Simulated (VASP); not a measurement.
# Fe (Im-3m) in VASP: further runs

Fe is run at these levels: r2SCAN; tasks: single point.

Program: VASP 6.6.1. These are calculated values, not measurements. Logs are shortened: lines on timing, memory, paths and dates and some standing lists are left out, and cuts for length are marked.

## (1) The cell of the first run

The structure is cubic, space group Im-3m (No. 229). Conventional cell: a = 2.713 Å, b = 2.713 Å, c = 2.713 Å, α = 90.00°, β = 90.00°, γ = 90.00°. Within 3.1 Å of Fe (site symmetry m-3m) lie 14 Fe at 2.35 to 2.71 Å.

## (2) Single point, r2SCAN

Input file POSCAR:

```
Fe
1.0
   -1.3563534165      1.3563534165      1.3563534165
    1.3563534165     -1.3563534165      1.3563534165
    1.3563534165      1.3563534165     -1.3563534165
Fe
1
Direct
    0.0000000000      0.0000000000      0.0000000000
```

Input file INCAR.step1:

```
PREC = Accurate ; ENCUT = 520
ISMEAR = -1 ; SIGMA = 0.1
LREAL = F ; LASPH = T
NELM = 80 ; NBANDS = 10
GGA = PE ; ALGO = Normal
EDIFF = 1E-4 ; LWAVE = T
LCHARG = F
```

Input file INCAR.step2:

```
PREC = Accurate ; ENCUT = 520
EDIFF = 1E-6 ; ISMEAR = -1
SIGMA = 0.1 ; LREAL = F
LASPH = T ; NELM = 80
ALGO = Normal ; ISIF = 2
LWAVE = F ; LCHARG = F
METAGGA = R2SCAN ; LMIXTAU = T
NBANDS = 10 ; ISTART = 1
```

Input file KPOINTS:

```
regular mesh
0
Gamma
  17 17 17
```

Potentials or basis: VASP PAW PBE potentials, release 64 (Fe).

The run is started by

```sh
$ cat potpaw_PBE.64/Fe/POTCAR > POTCAR
$ cp INCAR.step1 INCAR
$ mpirun -np 1 vasp_std > vasp.out
$ cp INCAR.step2 INCAR
$ mpirun -np 1 vasp_std > vasp.out
```

OUTCAR:

```text
PREC = Accurate
   ENCUT = 520
   EDIFF = 1E-6
   ISMEAR = -1
   LREAL = F
   LASPH = T
   NELM = 80
   ISIF = 2
   METAGGA = R2SCAN
   ISTART = 1

 ion  position               nearest neighbor table
   1  0.000  0.000  0.000-

  LATTYP: Found a body centered cubic cell.
 ALAT       =     2.7127068330

  Lattice vectors:

 A1 = (  -1.3563534165,   1.3563534165,   1.3563534165)
 A2 = (   1.3563534165,  -1.3563534165,   1.3563534165)
 A3 = (   1.3563534165,   1.3563534165,  -1.3563534165)

Analysis of symmetry for initial positions (statically):
=====================================================================
 Subroutine PRICEL returns:
 Original cell was already a primitive cell.

 Routine SETGRP: Setting up the symmetry group for a
 body centered cubic supercell.

 Subroutine GETGRP returns: Found 48 space group operations
 (whereof 48 operations were pure point group operations)
 out of a pool of 48 trial point group operations.

The static configuration has the point symmetry O_h .

Analysis of symmetry for dynamics (positions and initial velocities):
=====================================================================
 Subroutine PRICEL returns:
 Original cell was already a primitive cell.

 Routine SETGRP: Setting up the symmetry group for a
 body centered cubic supercell.

 Subroutine GETGRP returns: Found 48 space group operations
 (whereof 48 operations were pure point group operations)
 out of a pool of 48 trial point group operations.

The dynamic configuration has the point symmetry O_h .

 Subroutine INISYM returns: Found 48 space group operations
 (whereof 48 operations are pure point group operations),
 and found     1 'primitive' translations

----------------------------------------------------------------------------------------

                                     Primitive cell

  volume of cell :       9.9811

  direct lattice vectors                    reciprocal lattice vectors
    -1.356353416  1.356353416  1.356353416     0.000000000  0.368635485  0.368635485
     1.356353416 -1.356353416  1.356353416     0.368635485  0.000000000  0.368635485
     1.356353416  1.356353416 -1.356353416     0.368635485  0.368635485  0.000000000

  length of vectors
     2.349273030  2.349273030  2.349273030     0.521329303  0.521329303  0.521329303

  position of ions in fractional coordinates (direct lattice)
     0.000000000  0.000000000  0.000000000

  ion indices of the primitive-cell ions
   primitive index   ion index
                 1           1

----------------------------------------------------------------------------------------

 KPOINTS: regular mesh

Automatic generation of k-mesh.
 Grid dimensions read from file:
 generate k-points for:   17   17   17

 Generating k-lattice:

  Cartesian coordinates                     Fractional coordinates (reciprocal lattice)
     0.000000000  0.021684440  0.021684440     0.058823529  0.000000000  0.000000000
     0.021684440  0.000000000  0.021684440     0.000000000  0.058823529  0.000000000
     0.021684440  0.021684440  0.000000000     0.000000000  0.000000000  0.058823529

  Length of vectors
     0.030666430  0.030666430  0.030666430

  Shift w.r.t. Gamma in fractional coordinates (k-lattice)
     0.000000000  0.000000000  0.000000000

 Subroutine IBZKPT returns following result:
 ===========================================

 Found    165 irreducible k-points:

 Following reciprocal coordinates:
            Coordinates               Weight
  0.000000  0.000000  0.000000      1.000000
  0.058824  0.000000  0.000000     12.000000
  0.117647  0.000000  0.000000     12.000000
  0.176471  0.000000  0.000000     12.000000
  0.235294  0.000000  0.000000     12.000000
  0.294118  0.000000  0.000000     12.000000
[... 16 lines left out ...]
  0.411765  0.117647 -0.000000     48.000000
  0.176471  0.176471  0.000000     24.000000
 [... further k-points ...]
   k-points           NKPTS =    165   k-points in BZ     NKDIM =    165   number of bands    NBANDS=     10
   number of dos      NEDOS =    301   number of ions     NIONS =      1
   total plane-waves  NPLWV =   5832
   dimension x,y,z NGX =    18 NGY =   18 NGZ =   18
   dimension x,y,z NGXF=    36 NGYF=   36 NGZF=   36
   ions per type =               1
   NGX,Y,Z   is equivalent  to a cutoff of  12.74, 12.74, 12.74 a.u.
   NGXF,Y,Z  is equivalent  to a cutoff of  25.48, 25.48, 25.48 a.u.
 SYSTEM =  unknown system
   PREC   = accura    normal or accurate (medium, high low for compatibility)
   ISTART =      1    job   : 0-new  1-cont  2-samecut
   ICHARG =      0    charge: 1-file 2-atom 10-const
   ISPIN  =      1    spin polarized calculation?
   LNONCOLLINEAR =      F non collinear calculations
   LSORBIT =      F    spin-orbit coupling
   LASPH  =      T    aspherical Exc in radial PAW
   ENCUT  =  520.0 eV  38.22 Ry    6.18 a.u.   4.37  4.37  4.37*2*pi/ulx,y,z
   NELM   =     80;   NELMIN=  2; NELMDL=  0     # of ELM steps
   EDIFF  = 0.1E-05   stopping-criterion for ELM
   LREAL  =      F    real-space projection
   EDIFFG = 0.1E-04   stopping-criterion for IOM
   NSW    =      0    number of steps for IOM
   IBRION =     -1    ionic relax: 0-MD 1-quasi-New 2-CG
   NFREE  =      0    steps in history (QN), initial steepest desc. (CG)
   ISIF   =      2    stress and relaxation
   ISYM   =      2    0-nonsym 1-usesym 2-fastsym
   POTIM  = 0.5000    time-step for ionic-motion
   TEBEG  =    0.0;   TEEND  =   0.0 temperature during run
   PSTRESS=    0.0 pullay stress
   NELECT =       8.0000    total number of electrons
   NUPDOWN=      -1.0000    fix difference up-down
   EMIN   =  10.00;   EMAX   =-10.00  energy-range for DOS
   EFERMI =   0.00;   METHOD = LEGACY
   ISMEAR =    -1;   SIGMA  =   0.10  broadening in eV -4-tet -1-fermi 0-gaus
   EFERMI_NEDOS =   21; number of points for ismear=-14 and -15
   IALGO  =     38    algorithm
   IMIX   =      4    mixing-type and parameters
     AMIX     =   0.40;   BMIX     =  1.00
     AMIX_MAG =   1.60;   BMIX_MAG =  1.00
  volume/ion in A,a.u.               =       9.98        67.36
  Fermi-wavevector in a.u.,A,eV,Ry     =   1.520706  2.873718 31.464114  2.312547
  Thomas-Fermi vector in A             =   2.629520
   LORBIT       =      0    0 simple, 1 ext, 2 COOP (PROOUT), +10 PAW based schemes
   METAGGA = R2SCAN    functional components
   LHFCALC =     F    Hartree Fock is set to
   AEXX    =    0.0000 exact exchange contribution
   IVDW    =     0    specifies the selected vdW correction
   LEPSILON=     F    determine dielectric tensor
   LRPA    =     F    only Hartree local field effects (RPA)
 non-spin polarized calculation
  energy-cutoff  :      520.00
  volume of cell :        9.98
 maximum number of plane-waves:       276
 NGX is ok and might be reduce to    18
   NGX =  9   NGY =  9   NGZ =  9

 number of electron       7.9999997 magnetization

 Free energy of the ion-electron system (eV)
  ---------------------------------------------------
  ext. energy  EPLUGINS =         0.00000000
  ---------------------------------------------------
  free energy    TOTEN  =       -13.34178581 eV

  energy without entropy =      -13.25133697  energy(sigma->0) =      -13.29656139

 E-fermi :   7.1912     XC(G=0): -15.1665

 val. band max:        7.1903265375   @ k =   0.0000   0.0000   0.0000
 cond. band min:       7.1946047258   @ k =   0.0588   0.0000   0.0000
 fundamental gap:      0.0042781883
 Fermi energy:         7.1912149459

 k-point     1 :       0.0000    0.0000    0.0000
  band No.  band energies     occupation
      1      -2.5254      2.00000
      2       5.1276      2.00000
      3       5.1276      2.00000
      4       5.1277      2.00000
      5       7.1903      1.00445
      6       7.1903      1.00444
      7      34.5646      0.00000
      8      34.5646      0.00000
      9      34.5646      0.00000
     10      40.7941      0.00000

 k-point     2 :       0.0588    0.0000    0.0000
  band No.  band energies     occupation
      1      -2.3590      2.00000
      2       5.0741      2.00000
      3       5.1210      2.00000
      4       5.2264      2.00000
      5       7.1333      1.28185
      6       7.1946      0.98305
      7      33.6273      0.00000
      8      34.3689      0.00000
      9      34.5053      0.00000
     10      40.4215      0.00000

 k-point     3 :       0.1176    0.0000    0.0000
  band No.  band energies     occupation
      1      -1.8722      2.00000
      2       4.9225      2.00000
      3       5.0866      2.00000
      4       5.5144      2.00000
      5       6.9996      1.74334
      6       7.2088      0.91208
      7      31.5014      0.00000
      8      33.6757      0.00000
      9      34.3553      0.00000
     10      40.1420      0.00000

 k-point     4 :       0.1765    0.0000    0.0000
  band No.  band energies     occupation
      1      -1.1077      2.00000
      2       4.6981      2.00000
      3       5.0006      2.00000
      4       5.9671      1.99999
      5       6.8809      1.91404
      6       7.2361      0.77936
      7      28.8682      0.00000
      8      32.4972      0.00000
      9      34.1700      0.00000
     10      37.9918      0.00000
[... 222 lines left out ...]
 k-point    22 :       0.3529    0.1176    0.0000
  band No.  band energies     occupation
      1       2.0189      2.00000
      2       3.8133      2.00000
      3       5.4761      2.00000
      4       7.0310      1.66465
      5       7.6406      0.02210
      6       9.4167      0.00000
      7      18.3632      0.00000
      8      25.6468      0.00000
      9      30.1458      0.00000
     10      35.3244      0.00000

 k-point    23 :       0.4118    0.1176   -0.0000
  band No.  band energies     occupation
      1       2.0472      2.00000
      2       3.7360      2.00000
      3       5.8919      2.00000
      4       7.0842      1.48925
      5       7.7700      0.00611
      6      10.1426      0.00000
      7      16.8102      0.00000
      8      25.3051      0.00000
      9      29.6760      0.00000
     10      35.2941      0.00000

 k-point    24 :       0.1765    0.1765    0.0000
  band No.  band energies     occupation
      1       1.1518      2.00000
      2       4.2600      2.00000
      3       4.3945      2.00000
      4       6.7114      1.98365
      5       7.4102      0.20130
      6       7.8099      0.00410
      7      24.6044      0.00000
      8      25.9817      0.00000
      9      32.3810      0.00000
     10      35.7846      0.00000

 [... further k-points ...]

------------------------ aborting loop because EDIFF is reached ----------------------------------------

  FORCE on cell =-STRESS in cart. coord.  units (eV):
  Direction    XX          YY          ZZ          XY          YZ          ZX
  --------------------------------------------------------------------------------------
  -------------------------------------------------------------------------------------
  Total        0.4089647      0.4089647      0.4089647      0.0000000      0.0000000     -0.0000000
  in kB       65.6474416     65.6474416     65.6474416      0.0000000      0.0000000     -0.0000000
  external PRESSURE =      65.6474416 kB  Pullay stress =       0.0000000 kB

 VOLUME and BASIS-vectors are now :
 -----------------------------------------------------------------------------
  energy-cutoff  :      520.00
  volume of cell :        9.98
      direct lattice vectors                 reciprocal lattice vectors
    -1.356353416  1.356353416  1.356353416     0.000000000  0.368635485  0.368635485
     1.356353416 -1.356353416  1.356353416     0.368635485  0.000000000  0.368635485
     1.356353416  1.356353416 -1.356353416     0.368635485  0.368635485  0.000000000

 POSITION                                       TOTAL-FORCE (eV/Angst)
 -----------------------------------------------------------------------------------
      0.00000      0.00000      0.00000         0.000000      0.000000      0.000000
 -----------------------------------------------------------------------------------
    total drift:                                0.000000      0.000000      0.000000

  FREE ENERGIE OF THE ION-ELECTRON SYSTEM (eV)
  ---------------------------------------------------
  free  energy   TOTEN  =       -13.3417858074 eV

  energy  without entropy=      -13.2513369702  energy(sigma->0) =      -13.29656139
```

It took 58 s on 1 thread of Intel Xeon Platinum 8259CL at 2.50GHz (Skylake/Cascade Lake), shared host; peak memory 0.13 GiB.

Results:

```yaml
Free_energy: -13.3418 eV
Pressure: 6.6 GPa
Band_gap_on_the_k_mesh: zero (band 4 reaches 8.17 eV, above the bottom of band 5 at 5.96 eV)
```

Levels at points of the mesh, in eV from the Fermi level:
```
           k point  band 2  band 3  band 4  band 5  band 6  band 7
(0.00, 0.00, 0.00)   -2.06   -2.06   -2.06    0.00    0.00   27.37
```

Caveat: the PAW data sets were made with another functional, which shifts forces and pressure a little; the run has no spin polarisation.

## (3) Single point, r2SCAN

This run uses another cell than the first one, of 10.30 Å³/atom, 1.032 times its volume.

Input file POSCAR:

```
Fe
1.0
   -1.3704831148      1.3704831148      1.3704831148
    1.3704831148     -1.3704831148      1.3704831148
    1.3704831148      1.3704831148     -1.3704831148
Fe
1
Direct
    0.0000000000      0.0000000000      0.0000000000
```

Input file INCAR.step1:

```
SYSTEM = Fe
PREC = Accurate
ENCUT = 520
ISMEAR = -1
SIGMA = 0.1
LREAL = .FALSE.
LASPH = .TRUE.
NELM = 100
NBANDS = 10
GGA = PE
ALGO = Normal
EDIFF = 1E-4
LWAVE = .TRUE.
LCHARG = .FALSE.
```

Input file INCAR.step2:

```
SYSTEM = Fe
PREC = Accurate
ENCUT = 520
EDIFF = 1E-6
ISMEAR = -1
SIGMA = 0.1
LREAL = .FALSE.
LASPH = .TRUE.
NELM = 100
ALGO = Normal
ISIF = 2
LWAVE = .FALSE.
LCHARG = .FALSE.
METAGGA = R2SCAN
LMIXTAU = .TRUE.
NBANDS = 10
ISTART = 1
```

Input file KPOINTS:

```
Automatic mesh
0
G
  17 17 17
  0 0 0
```

Potentials or basis: VASP PAW PBE potentials, release 64 (Fe).

The run is started by

```sh
$ cat potpaw_PBE.64/Fe/POTCAR > POTCAR
$ cp INCAR.step1 INCAR
$ mpirun -np 1 vasp_std > vasp.out
$ cp INCAR.step2 INCAR
$ mpirun -np 1 vasp_std > vasp.out
```

It took 70 s on 1 thread of Intel Xeon Platinum 8259CL at 2.50GHz (Skylake/Cascade Lake), shared host; peak memory 0.13 GiB.

The run converged. Its results:

| Item | Value |
| --- | --- |
| Free energy | -13.3453 eV |
| Pressure | -2.8 GPa |
| Band gap on the k mesh | zero (band 4 reaches 7.76 eV, above the bottom of band 5 at 5.65 eV) |

Levels at points of the mesh, in eV from the Fermi level:
```csv
k point,band 1,band 2,band 3,band 4,band 5,band 6,band 7,band 8
"(0.00, 0.00, 0.00)",-9.52,-1.98,-1.98,-1.98,0.01,0.01,27.05,27.05
```

Caveat: the PAW data sets were made with another functional, which shifts forces and pressure a little; the run has no spin polarisation. Spin polarisation is off, so any magnetic state and its effect on volume and gap are missing.

(Continued in part 2 of 2.)
